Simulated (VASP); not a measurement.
# Se (Pm-3m) in VASP: density of states with PBE

Aim: the density of states of Se with PBE.

All numbers are computed with VASP 6.6.1; they aren't measurements. Logs are shortened: lines on timing, memory, paths and dates and some standing lists are left out, and cuts for length are marked.

## (1) The cell of the first run

It takes space group Pm-3m (No. 221, cubic). Conventional cell: a = 2.831 Å, b = 2.831 Å, c = 2.831 Å, α = 90.00°, β = 90.00°, γ = 90.00°. Se (site symmetry m-3m) has 6 Se at 2.83 Å within 3.7 Å.

## (2) Density of states, PBE

POSCAR reads:

```
Se
1.0
    2.8311557273      0.0000000000      0.0000000000
    0.0000000000      2.8311557273      0.0000000000
    0.0000000000      0.0000000000      2.8311557273
Se
1
Direct
    0.0000000000      0.0000000000      0.0000000000
```

INCAR.step1 reads:

```
SYSTEM = Se
ALGO = Normal ; EDIFF = 1E-7
ENCUT = 520 ; GGA = PE
ISIF = 2 ; ISMEAR = -1
LASPH = .TRUE. ; LCHARG = .TRUE.
LREAL = .FALSE. ; LWAVE = .FALSE.
NBANDS = 9 ; NELM = 80
PREC = Accurate ; SIGMA = 0.05
```

KPOINTS.step1 reads:

```
k-points
0
G
  17 17 17
  0 0 0
```

INCAR.step2 reads:

```
SYSTEM = Se
ALGO = Normal ; EDIFF = 1E-7
ENCUT = 520 ; GGA = PE
ICHARG = 11 ; ISIF = 2
ISMEAR = -5 ; LASPH = .TRUE.
LCHARG = .FALSE. ; LORBIT = 11
LREAL = .FALSE. ; LWAVE = .FALSE.
NBANDS = 9 ; NEDOS = 1001
NELM = 80 ; PREC = Accurate
SIGMA = 0.05
```

KPOINTS.step2 reads:

```
k-points
0
G
  26 26 26
  0 0 0
```

Potentials or basis: VASP PAW PBE potentials, release 64 (Se).

The run is started by

```console
cat potpaw_PBE.64/Se/POTCAR > POTCAR
cp INCAR.step1 INCAR
cp KPOINTS.step1 KPOINTS
mpirun -np 1 vasp_std > vasp.out
cp INCAR.step2 INCAR
cp KPOINTS.step2 KPOINTS
mpirun -np 1 vasp_std > vasp.out
```

OUTCAR:

```text
SYSTEM = Se
   EDIFF = 1E-7
   ENCUT = 520
   GGA = PE
   ICHARG = 11
   ISIF = 2
   ISMEAR = -5
   LASPH = .TRUE.
   LORBIT = 11
   LREAL = .FALSE.
   NELM = 80
   PREC = Accurate

 ion  position               nearest neighbor table
   1  0.000  0.000  0.000-

  LATTYP: Found a simple cubic cell.
 ALAT       =     2.8311557273

  Lattice vectors:

 A1 = (   2.8311557273,   0.0000000000,   0.0000000000)
 A2 = (   0.0000000000,   2.8311557273,   0.0000000000)
 A3 = (   0.0000000000,   0.0000000000,   2.8311557273)

Analysis of symmetry for initial positions (statically):
=====================================================================
 Subroutine PRICEL returns:
 Original cell was already a primitive cell.

 Routine SETGRP: Setting up the symmetry group for a
 simple cubic supercell.

 Subroutine GETGRP returns: Found 48 space group operations
[... 9 lines left out ...]

 Routine SETGRP: Setting up the symmetry group for a
 simple cubic supercell.

 Subroutine GETGRP returns: Found 48 space group operations
[... 11 lines left out ...]
                                     Primitive cell

  volume of cell :      22.6930

  direct lattice vectors                    reciprocal lattice vectors
     2.831155727  0.000000000  0.000000000     0.353212644  0.000000000  0.000000000
     0.000000000  2.831155727  0.000000000     0.000000000  0.353212644  0.000000000
     0.000000000  0.000000000  2.831155727     0.000000000  0.000000000  0.353212644

  length of vectors
     2.831155727  2.831155727  2.831155727     0.353212644  0.353212644  0.353212644

  position of ions in fractional coordinates (direct lattice)
     0.000000000  0.000000000  0.000000000

  ion indices of the primitive-cell ions
   primitive index   ion index
                 1           1

----------------------------------------------------------------------------------------

 KPOINTS: k-points

Automatic generation of k-mesh.
 Grid dimensions read from file:
 generate k-points for:   26   26   26

 Generating k-lattice:

  Cartesian coordinates                     Fractional coordinates (reciprocal lattice)
     0.013585102  0.000000000  0.000000000     0.038461538  0.000000000  0.000000000
     0.000000000  0.013585102  0.000000000     0.000000000  0.038461538  0.000000000
     0.000000000  0.000000000  0.013585102     0.000000000  0.000000000  0.038461538

  Length of vectors
     0.013585102  0.013585102  0.013585102

  Shift w.r.t. Gamma in fractional coordinates (k-lattice)
     0.000000000  0.000000000  0.000000000

 TETIRR: Found   8764 inequivalent tetrahedra from   105456

 Subroutine IBZKPT returns following result:
 ===========================================

 Found    560 irreducible k-points:

 Following reciprocal coordinates:
            Coordinates               Weight
  0.000000  0.000000  0.000000      1.000000
  0.038462  0.000000  0.000000      6.000000
  0.076923  0.000000  0.000000      6.000000
  0.115385  0.000000  0.000000      6.000000
  0.153846  0.000000  0.000000      6.000000
  0.192308  0.000000  0.000000      6.000000
[... 16 lines left out ...]
  0.346154  0.038462  0.000000     24.000000
  0.384615  0.038462  0.000000     24.000000
 [... further k-points ...]
   k-points           NKPTS =    560   k-points in BZ     NKDIM =    560   number of bands    NBANDS=      9
   number of dos      NEDOS =   1001   number of ions     NIONS =      1
   total plane-waves  NPLWV =  13824
   dimension x,y,z NGX =    24 NGY =   24 NGZ =   24
   dimension x,y,z NGXF=    48 NGYF=   48 NGZF=   48
   ions per type =               1
   NGX,Y,Z   is equivalent  to a cutoff of  14.09, 14.09, 14.09 a.u.
   NGXF,Y,Z  is equivalent  to a cutoff of  28.19, 28.19, 28.19 a.u.
 SYSTEM =  Se
   PREC   = accura    normal or accurate (medium, high low for compatibility)
   ISTART =      0    job   : 0-new  1-cont  2-samecut
   ICHARG =     11    charge: 1-file 2-atom 10-const
   ISPIN  =      1    spin polarized calculation?
   LNONCOLLINEAR =      F non collinear calculations
   LSORBIT =      F    spin-orbit coupling
   LASPH  =      T    aspherical Exc in radial PAW
   ENCUT  =  520.0 eV  38.22 Ry    6.18 a.u.   5.26  5.26  5.26*2*pi/ulx,y,z
   NELM   =     80;   NELMIN=  2; NELMDL=  0     # of ELM steps
   EDIFF  = 0.1E-06   stopping-criterion for ELM
   LREAL  =      F    real-space projection
   EDIFFG = 0.1E-05   stopping-criterion for IOM
   NSW    =      0    number of steps for IOM
   IBRION =     -1    ionic relax: 0-MD 1-quasi-New 2-CG
   NFREE  =      0    steps in history (QN), initial steepest desc. (CG)
   ISIF   =      2    stress and relaxation
   ISYM   =      2    0-nonsym 1-usesym 2-fastsym
   POTIM  = 0.5000    time-step for ionic-motion
   TEBEG  =    0.0;   TEEND  =   0.0 temperature during run
   PSTRESS=    0.0 pullay stress
   NELECT =       6.0000    total number of electrons
   NUPDOWN=      -1.0000    fix difference up-down
   EMIN   =  10.00;   EMAX   =-10.00  energy-range for DOS
   EFERMI =   0.00;   METHOD = LEGACY
   ISMEAR =    -5;   SIGMA  =   0.05  broadening in eV -4-tet -1-fermi 0-gaus
   EFERMI_NEDOS =   21; number of points for ismear=-14 and -15
   IALGO  =     38    algorithm
   IMIX   =      4    mixing-type and parameters
     AMIX     =   0.40;   BMIX     =  1.00
     AMIX_MAG =   1.60;   BMIX_MAG =  1.00
  volume/ion in A,a.u.               =      22.69       153.14
  Fermi-wavevector in a.u.,A,eV,Ry     =   1.050739  1.985609 15.021543  1.104052
  Thomas-Fermi vector in A             =   2.185754
   LORBIT       =     11    0 simple, 1 ext, 2 COOP (PROOUT), +10 PAW based schemes
   GGA     = PE    functional components
   LHFCALC =     F    Hartree Fock is set to
   AEXX    =    0.0000 exact exchange contribution
   IVDW    =     0    specifies the selected vdW correction
   LEPSILON=     F    determine dielectric tensor
   LRPA    =     F    only Hartree local field effects (RPA)
 non-spin polarized calculation
 Fermi weights with tetrahedron method with Bloechl corrections
  energy-cutoff  :      520.00
  volume of cell :       22.69
 maximum number of plane-waves:       626
 NGX is ok and might be reduce to    24

 number of electron       5.9999999 magnetization

 Free energy of the ion-electron system (eV)
  ---------------------------------------------------
  ext. energy  EPLUGINS =         0.00000000
  ---------------------------------------------------
  free energy    TOTEN  =        -3.32857383 eV

  energy without entropy =       -3.32857383  energy(sigma->0) =       -3.32857383

 E-fermi :   4.6439     XC(G=0):  -9.8994

 val. band max:        4.6267792060   @ k =   0.3462   0.1538   0.0385
 cond. band min:       4.5447161913   @ k =   0.2692   0.1538   0.1538
 fundamental gap:     -0.0820630147
 Fermi energy:         4.6439133324

 k-point     1 :       0.0000    0.0000    0.0000
  band No.  band energies     occupation
      1     -11.3544      2.00000
      2       6.0305      0.00000
      3       6.0305      0.00000
      4       6.0305      0.00000
      5      12.4212      0.00000
      6      12.4212      0.00000
      7      12.4885      0.00000
      8      26.7805      0.00000
      9      26.7811      0.00000

 k-point     2 :       0.0385    0.0000    0.0000
  band No.  band energies     occupation
      1     -11.3335      2.00000
      2       5.7813      0.00000
      3       6.0471      0.00000
      4       6.0471      0.00000
      5      12.4425      0.00000
      6      12.4890      0.00000
      7      12.7400      0.00000
      8      26.2438      0.00000
      9      26.2837      0.00000

 k-point     3 :       0.0769    0.0000    0.0000
  band No.  band energies     occupation
      1     -11.2710      2.00000
      2       5.1414     -0.01174
      3       6.0962      0.00000
      4       6.0962      0.00000
      5      12.5059      0.00000
      6      12.5671      0.00000
      7      13.5093      0.00000
      8      25.2867      0.00000
      9      25.3019      0.00000

 k-point     4 :       0.1154    0.0000    0.0000
  band No.  band energies     occupation
      1     -11.1682      2.00000
      2       4.2956      1.81988
      3       6.1763      0.00000
      4       6.1763      0.00000
      5      12.6105      0.00000
      6      12.6930      0.00000
      7      14.5674      0.00000
      8      24.2742      0.00000
      9      24.2742      0.00000

 k-point     5 :       0.1538    0.0000    0.0000
  band No.  band energies     occupation
      1     -11.0268      2.00000
      2       3.3693      2.00000
      3       6.2850      0.00000
      4       6.2850      0.00000
      5      12.7547      0.00000
      6      12.8685      0.00000
      7      15.7701      0.00000
      8      23.2821      0.00000
      9      23.2822      0.00000

 k-point     6 :       0.1923    0.0000    0.0000
  band No.  band energies     occupation
      1     -10.8499      2.00000
      2       2.4307      2.00000
      3       6.4183      0.00000
      4       6.4183      0.00000
      5      12.9356      0.00000
      6      13.0935      0.00000
      7      17.0118      0.00000
      8      22.3385      0.00000
      9      22.3385      0.00000
[... 169 lines left out ...]
 k-point    21 :       0.2692    0.0385    0.0000
  band No.  band energies     occupation
      1     -10.3889      2.00000
      2       0.6758      2.00000
      3       6.5061      0.00000
      4       6.7528      0.00000
      5      13.5005      0.00000
      6      13.8570      0.00000
      7      18.8312      0.00000
      8      20.5486      0.00000
      9      20.6778      0.00000

 k-point    22 :       0.3077    0.0385    0.0000
  band No.  band energies     occupation
      1     -10.1416      2.00000
      2      -0.1150      2.00000
      3       6.6814      0.00000
      4       6.9224      0.00000
      5      13.7697      0.00000
      6      14.2001      0.00000
      7      18.7924      0.00000
      8      19.9674      0.00000
      9      20.2303      0.00000

 k-point    23 :       0.3462    0.0385    0.0000
  band No.  band energies     occupation
      1      -9.8923      2.00000
      2      -0.8152      2.00000
      3       6.8509      0.00000
      4       7.0859      0.00000
      5      14.0410      0.00000
      6      14.5866      0.00000
      7      18.3457      0.00000
      8      19.3591      0.00000
      9      19.8727      0.00000

 k-point    24 :       0.3846    0.0385    0.0000
  band No.  band energies     occupation
      1      -9.6589      2.00000
      2      -1.4026      2.00000
      3       7.0024      0.00000
      4       7.2315      0.00000
      5      14.2960      0.00000
      6      15.0116      0.00000
      7      17.8422      0.00000
      8      18.8661      0.00000
      9      19.4079      0.00000

 [... further k-points ...]
[... 5 lines left out ...]
  --------------------------------------------------------------------------------------
  -------------------------------------------------------------------------------------
  Total       -0.0138470     -0.0138470     -0.0138470     -0.0000000     -0.0000000      0.0000000
  in kB       -0.9776288     -0.9776288     -0.9776288     -0.0000000     -0.0000000      0.0000000
  external PRESSURE =      -0.9776288 kB  Pullay stress =       0.0000000 kB

 VOLUME and BASIS-vectors are now :
 -----------------------------------------------------------------------------
  energy-cutoff  :      520.00
  volume of cell :       22.69
      direct lattice vectors                 reciprocal lattice vectors
     2.831155727  0.000000000  0.000000000     0.353212644  0.000000000  0.000000000
     0.000000000  2.831155727  0.000000000     0.000000000  0.353212644  0.000000000
     0.000000000  0.000000000  2.831155727     0.000000000  0.000000000  0.353212644

 POSITION                                       TOTAL-FORCE (eV/Angst)
 -----------------------------------------------------------------------------------
      0.00000      0.00000      0.00000         0.000000      0.000000      0.000000
 -----------------------------------------------------------------------------------
    total drift:                                0.000000      0.000000     -0.000000

  FREE ENERGIE OF THE ION-ELECTRON SYSTEM (eV)
  ---------------------------------------------------
  free  energy   TOTEN  =        -3.3285738328 eV

  energy  without entropy=       -3.3285738328  energy(sigma->0) =       -3.32857383

 total charge

# of ion       s       p       d       tot
------------------------------------------
    1        1.539   2.063   0.051   3.652
```

Run time: 51 s. Hardware: 1 thread of AMD EPYC 9R45 (Zen 5), shared host; peak memory 0.2 GiB.

Results:

```
Valence electrons inside the program's atomic spheres : Se 3.65
```

Levels at points of the mesh, in eV from the Fermi level:
```
           k point  band 1  band 2  band 3  band 4  band 5  band 6  band 7  band 8
(0.00, 0.00, 0.00)  -16.00    1.39    1.39    1.39    7.78    7.78    7.84   22.14
(0.50, 0.00, 0.00)  -13.95   -6.90    2.79    2.79    9.92   11.52   12.52   13.54
(0.50, 0.50, 0.00)  -11.92   -4.99   -4.99    2.99    4.06   13.35   15.72   15.72
(0.50, 0.50, 0.50)   -9.85   -3.30   -3.30   -3.30    5.88    5.88    5.88    9.97
```

Caveat: tetrahedron occupations give inexact forces and stress in metals.
